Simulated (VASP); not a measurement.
Here is a VASP 6.6.1 calculation.

File INCAR:

```
PREC     = Accurate       # precision mode
ENCUT    = 500            # plane-wave cutoff, eV
EDIFF    = 1E-6           # SCF threshold, eV
ISMEAR   = -1             # smearing method
SIGMA    = 0.05           # smearing width, eV
LREAL    = False          # projectors in reciprocal space
LASPH    = True           # aspherical terms in the spheres
NELM     = 120            # most SCF steps
ALGO     = Normal         # electronic algorithm
ISIF     = 2              # what is computed and relaxed
LWAVE    = False          # write WAVECAR
LCHARG   = False          # write CHGCAR
GGA      = PS             # functional
NBANDS   = 11             # bands
GGA_COMPAT= False
```

KPOINTS

```
regular mesh
0
Gamma
  19 19 19
```

File POSCAR:

```
Pd
1.0
    0.0000000000      1.9382040014      1.9382040014
    1.9382040014      0.0000000000      1.9382040014
    1.9382040014      1.9382040014      0.0000000000
Pd
1
Direct
    0.0000000000      0.0000000000      0.0000000000
```

Potentials or basis: VASP PAW PBE potentials, release 64 (Pd).

Command:

```bash
$ cat potpaw_PBE.64/Pd/POTCAR > POTCAR
$ mpirun -np 1 vasp_std > vasp.out
```

Task: What does it give for the pressure?

Result: -0.3 GPa.

Task: What does it give for the band gap on the k mesh?

Result: Zero (bands 5 and 6 overlap by 1.60 eV).

Caveat: the PAW data sets were made with another functional, which shifts forces and pressure a little.

The PBEsol single point behind this took 20 s of wall time on one MPI rank of Intel Xeon (Emerald Rapids). The host was shared with other jobs, which can slow a run.
